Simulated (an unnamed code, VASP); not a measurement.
## Two plane-wave programs on CoPtO2

INCAR

```
ALGO = Normal
EDIFF = 1E-6
ENCUT = 520
GGA = PS
ISIF = 2
ISMEAR = 0
LASPH = T
LCHARG = F
LREAL = F
LWAVE = F
NBANDS = 24
NELM = 60
PREC = Accurate
SIGMA = 0.15
```

File KPOINTS:

```
k-points
0
Gamma
  18 18 18
```

Contents of POSCAR:

```
CoPtO2
1.0
    1.4050915613      0.8112299911      5.8988731690
   -1.4050915613      0.8112299911      5.8988731690
    0.0000000000     -1.6224599823      5.8988731690
Co Pt O
1 1 2
Direct
    0.5000000000      0.5000000000      0.5000000000
    0.0000000000      0.0000000000      0.0000000000
    0.8877632707      0.8877632707      0.8877632707
    0.1122367293      0.1122367293      0.1122367293
```

Input for the unnamed code:

```yaml
crystal:
  lattice:
    - [1.4050915613, 0.8112299911, 5.898873169]
    - [-1.4050915613, 0.8112299911, 5.898873169]
    - [0.0, -1.6224599823, 5.898873169]
  atoms:
    - { symbol: Co, position: [0.5, 0.5, 0.5] }
    - { symbol: Pt, position: [0.0, 0.0, 0.0] }
    - { symbol: O, position: [0.8877632707, 0.8877632707, 0.8877632707] }
    - { symbol: O, position: [0.1122367293, 0.1122367293, 0.1122367293] }
basis:
  ecutwfc: 420
kpoints:
  mp_grid: { grid: [18, 18, 18] }
hamiltonian:
  xc: pbesol
scf:
  occupations: { method: gaussian, width: 0.15 }
output:
  forces: true
  stress: true
  eigenvalues: true
  write_density: true
  write_potential: true
  elf: true
  volumetric_format: npy
```

Alike in both runs: task single point; functional PBEsol; k mesh 18 × 18 × 18; occupations gaussian, width 0.15 eV; no spin polarisation.

|  | VASP | unnamed code |
| --- | --- | --- |
| version | VASP 6.6.1 | unnamed code |
| potentials or method | VASP PAW PBE potentials, release 64 (Co, Pt, O) | scalar-relativistic, plane waves, PAW |
| plane-wave cutoff (eV) | 520 | 420 |
| valence electrons in the cell | 31 | 47 |

```tsv
	VASP	unnamed code	unnamed code less VASP
gap on the k mesh at the Fermi level (eV)	none	none	-
pressure (GPa)	0.2	0.0	-0.14
traceless stress, the component that is largest in VASP (GPa)	0.59	0.03	-0.557
rms of the force components (eV/Å)	0.004	0.000	-0.0037
```

VASP's potentials were made for PBE, not for PBEsol. Atom by atom the forces differ by 0.004 eV/Å (rms over components). A gap of «none» marks a metal or a gap that the smearing closes. With one functional, cell and mesh, what is left measures potentials, basis and numerics. VASP's potentials hold 31 valence electrons a cell and the unnamed code's 47, so a difference there can come from the potentials and not from the codes.

Spin-orbit coupling is off throughout.

How long it took:

|  | unnamed code | VASP |
| --- | --- | --- |
| wall time | 12 s | not given |
| run on | 2 threads | 1 core |
| processor | Intel Xeon 6975P-C (Granite Rapids) | Intel Xeon Platinum 8259CL (Skylake/Cascade Lake) |
| launch command | `dft run input.yaml --threads 2 --pin off --max-ram 5120MiB --backend cpu --events-out ev --progress --plain --runs-dir out` | `mpirun -np 1 vasp_std > vasp.out` |

Each time is that of a single run on a shared host, so it is rough. A time includes anything else that the run computed. The unnamed code was a development build.
